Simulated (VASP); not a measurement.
# Tl (R-3m) in VASP: single point with PBEsol

Aim: the single point of Tl with PBEsol.

Everything below comes from runs of VASP 6.6.1. Logs are shortened: lines on timing, memory, paths and dates and some standing lists are left out, and cuts for length are marked.

### Step 1. The cell of the first run

The structure is trigonal, space group R-3m (No. 166). The conventional cell has a = 3.562 Å, b = 3.562 Å, c = 24.721 Å, α = 90.00°, β = 90.00°, γ = 120.00°. Within 4.5 Å of Tl (site symmetry -3m) lie 12 Tl at 3.46 to 3.56 Å. Tl (site symmetry 3m) has 12 Tl at 3.38 to 3.56 Å within 4.4 Å.

### Step 2. Single point, PBEsol

INCAR

```
PREC = Accurate
ENCUT = 500
EDIFF = 1E-6
ISMEAR = -1
SIGMA = 0.1
LREAL = False
LASPH = True
NELM = 120
ALGO = Normal
ISIF = 2
LWAVE = False
LCHARG = False
GGA = PS
NBANDS = 26
GGA_COMPAT = False
```

KPOINTS

```
regular mesh
0
Gamma
  11 11 11
```

POSCAR

```
Tl
1.0
    1.7810518500      1.0282907600      8.2404167900
   -1.7810518500      1.0282907600      8.2404167900
    0.0000000000     -2.0565815200      8.2404167900
Tl
3
Direct
    0.0000000000      0.0000000000      0.0000000000
    0.2209406600      0.2209406600      0.2209406600
    0.7790593400      0.7790593400      0.7790593400
```

Potentials or basis: VASP PAW PBE potentials, release 64 (Tl_d).

Launch:

```console
> cat potpaw_PBE.64/Tl_d/POTCAR > POTCAR
> mpirun -np 1 vasp_std > vasp.out
```

OUTCAR:

```text
PREC = Accurate
   ENCUT = 500
   EDIFF = 1E-6
   ISMEAR = -1
   LREAL = False
   LASPH = True
   NELM = 120
   ISIF = 2
   GGA = PS

 ion  position               nearest neighbor table
   1  0.000  0.000  0.000-   3 3.46   2 3.46   3 3.46   3 3.46   2 3.46   2 3.46
   2  0.221  0.221  0.221-   3 3.38   3 3.38   3 3.38   1 3.46   1 3.46   1 3.46
   3  0.779  0.779  0.779-   2 3.38   2 3.38   2 3.38   1 3.46   1 3.46   1 3.46

  LATTYP: Found a trigonal (rhomboedric) cell.
 ALAT       =     8.4931735207
 COS(alpha) =     0.9120485256

  Lattice vectors:

 A1 = (   1.7810518500,   1.0282907600,   8.2404167900)
 A2 = (  -1.7810518500,   1.0282907600,   8.2404167900)
 A3 = (   0.0000000000,  -2.0565815200,   8.2404167900)

Analysis of symmetry for initial positions (statically):
=====================================================================
 Subroutine PRICEL returns:
 Original cell was already a primitive cell.

 Routine SETGRP: Setting up the symmetry group for a
 trigonal (rhombohedral) supercell.

 Subroutine GETGRP returns: Found 12 space group operations
 (whereof 12 operations were pure point group operations)
 out of a pool of 12 trial point group operations.

The static configuration has the point symmetry D_3d.

Analysis of symmetry for dynamics (positions and initial velocities):
=====================================================================
 Subroutine PRICEL returns:
 Original cell was already a primitive cell.

 Routine SETGRP: Setting up the symmetry group for a
 trigonal (rhombohedral) supercell.

 Subroutine GETGRP returns: Found 12 space group operations
 (whereof 12 operations were pure point group operations)
 out of a pool of 12 trial point group operations.

The dynamic configuration has the point symmetry D_3d.

 Subroutine INISYM returns: Found 12 space group operations
 (whereof 12 operations are pure point group operations),
 and found     1 'primitive' translations

----------------------------------------------------------------------------------------

                                     Primitive cell

  volume of cell :      90.5509

  direct lattice vectors                    reciprocal lattice vectors
     1.781051850  1.028290760  8.240416790     0.280732984  0.162081265  0.040451028
    -1.781051850  1.028290760  8.240416790    -0.280732984  0.162081265  0.040451028
     0.000000000 -2.056581520  8.240416790     0.000000000 -0.324162529  0.040451028

  length of vectors
     8.493173521  8.493173521  8.493173519     0.326676645  0.326676645  0.326676646

  position of ions in fractional coordinates (direct lattice)
     0.000000000  0.000000000  0.000000000
     0.220940660  0.220940660  0.220940660
     0.779059340  0.779059340  0.779059340

  ion indices of the primitive-cell ions
   primitive index   ion index
                 1           1
                 2           2
                 3           3

----------------------------------------------------------------------------------------

 KPOINTS: regular mesh

Automatic generation of k-mesh.
 Grid dimensions read from file:
 generate k-points for:   11   11   11

 Generating k-lattice:

  Cartesian coordinates                     Fractional coordinates (reciprocal lattice)
     0.025521180  0.014734660  0.003677366     0.090909091  0.000000000  0.000000000
    -0.025521180  0.014734660  0.003677366     0.000000000  0.090909091  0.000000000
     0.000000000 -0.029469321  0.003677366     0.000000000  0.000000000  0.090909091

  Length of vectors
     0.029697877  0.029697877  0.029697877

  Shift w.r.t. Gamma in fractional coordinates (k-lattice)
     0.000000000  0.000000000  0.000000000

 Subroutine IBZKPT returns following result:
 ===========================================

 Found    146 irreducible k-points:

 Following reciprocal coordinates:
            Coordinates               Weight
  0.000000  0.000000  0.000000      1.000000
  0.090909  0.000000  0.000000      6.000000
  0.181818  0.000000  0.000000      6.000000
  0.272727 -0.000000  0.000000      6.000000
  0.363636  0.000000  0.000000      6.000000
  0.454545  0.000000  0.000000      6.000000
[... 16 lines left out ...]
 -0.272727  0.181818  0.000000     12.000000
 -0.181818  0.181818  0.000000      6.000000
 [... further k-points ...]
   k-points           NKPTS =    146   k-points in BZ     NKDIM =    146   number of bands    NBANDS=     26
   number of dos      NEDOS =    301   number of ions     NIONS =      3
   total plane-waves  NPLWV = 262144
   dimension x,y,z NGX =    64 NGY =   64 NGZ =   64
   dimension x,y,z NGXF=   128 NGYF=  128 NGZF=  128
   ions per type =               3
   NGX,Y,Z   is equivalent  to a cutoff of  12.53, 12.53, 12.53 a.u.
   NGXF,Y,Z  is equivalent  to a cutoff of  25.05, 25.05, 25.05 a.u.
 SYSTEM =  unknown system
   PREC   = accura    normal or accurate (medium, high low for compatibility)
   ISTART =      0    job   : 0-new  1-cont  2-samecut
   ICHARG =      2    charge: 1-file 2-atom 10-const
   ISPIN  =      1    spin polarized calculation?
   LNONCOLLINEAR =      F non collinear calculations
   LSORBIT =      F    spin-orbit coupling
   LASPH  =      T    aspherical Exc in radial PAW
   ENCUT  =  500.0 eV  36.75 Ry    6.06 a.u.  15.49 15.49 15.49*2*pi/ulx,y,z
   NELM   =    120;   NELMIN=  2; NELMDL= -5     # of ELM steps
   EDIFF  = 0.1E-05   stopping-criterion for ELM
   LREAL  =      F    real-space projection
[... 7 lines left out ...]
   TEBEG  =    0.0;   TEEND  =   0.0 temperature during run
   PSTRESS=    0.0 pullay stress
   NELECT =      39.0000    total number of electrons
   NUPDOWN=      -1.0000    fix difference up-down
   EMIN   =  10.00;   EMAX   =-10.00  energy-range for DOS
   EFERMI =   0.00;   METHOD = LEGACY
   ISMEAR =    -1;   SIGMA  =   0.10  broadening in eV -4-tet -1-fermi 0-gaus
   EFERMI_NEDOS =   21; number of points for ismear=-14 and -15
   IALGO  =     38    algorithm
   IMIX   =      4    mixing-type and parameters
     AMIX     =   0.40;   BMIX     =  1.00
     AMIX_MAG =   1.60;   BMIX_MAG =  1.00
  volume/ion in A,a.u.               =      30.18       203.69
  Fermi-wavevector in a.u.,A,eV,Ry     =   1.236323  2.336312 20.796442  1.528495
  Thomas-Fermi vector in A             =   2.370937
   LORBIT       =      0    0 simple, 1 ext, 2 COOP (PROOUT), +10 PAW based schemes
   GGA     = PS    functional components
   LHFCALC =     F    Hartree Fock is set to
   AEXX    =    0.0000 exact exchange contribution
   IVDW    =     0    specifies the selected vdW correction
   LEPSILON=     F    determine dielectric tensor
   LRPA    =     F    only Hartree local field effects (RPA)
 non-spin polarized calculation
  energy-cutoff  :      500.00
  volume of cell :       90.55
 maximum number of plane-waves:      2343
 NGX is ok and might be reduce to    64

 number of electron      38.9999997 magnetization

 Free energy of the ion-electron system (eV)
  ---------------------------------------------------
  ext. energy  EPLUGINS =         0.00000000
  ---------------------------------------------------
  free energy    TOTEN  =        -7.86426522 eV

  energy without entropy =       -7.81764962  energy(sigma->0) =       -7.84095742

 E-fermi :   5.8472     XC(G=0): -10.0966

 val. band max:        5.8399570745   @ k =   0.2727   0.2727   0.0000
 cond. band min:       5.8511893740   @ k =   0.4545   0.1818   0.0000
 fundamental gap:      0.0112322994
 Fermi energy:         5.8472157809

 k-point     1 :       0.0000    0.0000    0.0000
  band No.  band energies     occupation
      1      -5.7466      2.00000
      2      -5.7178      2.00000
      3      -5.6571      2.00000
      4      -5.6571      2.00000
      5      -5.6061      2.00000
      6      -5.6061      2.00000
[... 18 lines left out ...]
     25      15.1265      0.00000
     26      15.1265      0.00000

 k-point     2 :       0.0909    0.0000    0.0000
  band No.  band energies     occupation
      1      -5.7386      2.00000
      2      -5.7063      2.00000
      3      -5.6598      2.00000
      4      -5.6387      2.00000
      5      -5.6276      2.00000
      6      -5.5792      2.00000
[... 18 lines left out ...]
     25      14.0250      0.00000
     26      15.2994      0.00000

 k-point     3 :       0.1818    0.0000    0.0000
  band No.  band energies     occupation
      1      -5.7578      2.00000
      2      -5.7284      2.00000
      3      -5.6462      2.00000
      4      -5.6198      2.00000
      5      -5.6172      2.00000
      6      -5.5845      2.00000
[... 18 lines left out ...]
     25      12.2909      0.00000
     26      14.4044      0.00000

 k-point     4 :       0.2727   -0.0000    0.0000
  band No.  band energies     occupation
      1      -5.8107      2.00000
      2      -5.7698      2.00000
      3      -5.6931      2.00000
      4      -5.6368      2.00000
      5      -5.6332      2.00000
      6      -5.6120      2.00000
[... 18 lines left out ...]
     25      11.3609      0.00000
     26      13.4568      0.00000
[... 496 lines left out ...]
      1      -5.8319      2.00000
      2      -5.8021      2.00000
      3      -5.7249      2.00000
      4      -5.6947      2.00000
      5      -5.6385      2.00000
      6      -5.6066      2.00000
[... 18 lines left out ...]
     25      10.5327      0.00000
     26      10.9825      0.00000

 k-point    23 :      -0.2727    0.1818    0.0000
  band No.  band energies     occupation
      1      -5.8136      2.00000
      2      -5.7878      2.00000
      3      -5.7047      2.00000
      4      -5.6641      2.00000
      5      -5.6226      2.00000
      6      -5.6093      2.00000
[... 18 lines left out ...]
     25      10.3715      0.00000
     26      10.8458      0.00000

 k-point    24 :      -0.1818    0.1818    0.0000
  band No.  band energies     occupation
      1      -5.7728      2.00000
      2      -5.7678      2.00000
      3      -5.6815      2.00000
      4      -5.6762      2.00000
      5      -5.5916      2.00000
      6      -5.5908      2.00000
[... 18 lines left out ...]
     25      11.0278      0.00000
     26      11.5824      0.00000

 [... further k-points ...]

------------------------ aborting loop because EDIFF is reached ----------------------------------------

  FORCE on cell =-STRESS in cart. coord.  units (eV):
  Direction    XX          YY          ZZ          XY          YZ          ZX
  --------------------------------------------------------------------------------------
  -------------------------------------------------------------------------------------
  Total       -0.9947690     -0.9947690     -0.8971877      0.0000000      0.0000000      0.0000000
  in kB      -17.6011033    -17.6011031    -15.8745337      0.0000000      0.0000000      0.0000000
  external PRESSURE =     -17.0255800 kB  Pullay stress =       0.0000000 kB

 VOLUME and BASIS-vectors are now :
 -----------------------------------------------------------------------------
  energy-cutoff  :      500.00
  volume of cell :       90.55
      direct lattice vectors                 reciprocal lattice vectors
     1.781051850  1.028290760  8.240416790     0.280732984  0.162081265  0.040451028
    -1.781051850  1.028290760  8.240416790    -0.280732984  0.162081265  0.040451028
     0.000000000 -2.056581520  8.240416790     0.000000000 -0.324162529  0.040451028

 POSITION                                       TOTAL-FORCE (eV/Angst)
 -----------------------------------------------------------------------------------
      0.00000      0.00000      0.00000         0.000000      0.000000      0.000000
      0.00000      0.00000      5.46193         0.000000     -0.000000      0.006476
      0.00000      0.00000     19.25932         0.000000      0.000000     -0.006476
 -----------------------------------------------------------------------------------
    total drift:                                0.000000     -0.000000      0.000000

  FREE ENERGIE OF THE ION-ELECTRON SYSTEM (eV)
  ---------------------------------------------------
  free  energy   TOTEN  =        -7.8642652238 eV

  energy  without entropy=       -7.8176496151  energy(sigma->0) =       -7.84095742
```

Run time: 21 min. Hardware: 1 thread of Intel Xeon (Emerald Rapids), shared host; peak memory 0.68 GiB.

Results:

| Quantity | Value |
| --- | --- |
| Free energy | -7.8643 eV |
| Pressure | -1.7 GPa |
| Largest force | 0.006 eV/Å |
| Band gap on the k mesh | zero (an odd number of electrons rules out a gap without spin polarisation) |

Forces on the atoms (eV/Å):
```
Tl   0.000  0.000  0.000
Tl   0.000  0.000  0.006
Tl   0.000  0.000 -0.006
```

Levels at points of the mesh, in eV from the Fermi level:
| k point | band 17 | band 18 | band 19 | band 20 | band 21 | band 22 |
| --- | --- | --- | --- | --- | --- | --- |
| (0.00, 0.00, 0.00) | -7.26 | -7.10 | 0.98 | 1.07 | 7.62 | 7.62 |

Caveat: the PAW data sets were made with another functional, which shifts forces and pressure a little; spin-orbit coupling is left out, which moves the levels of the heavy elements.
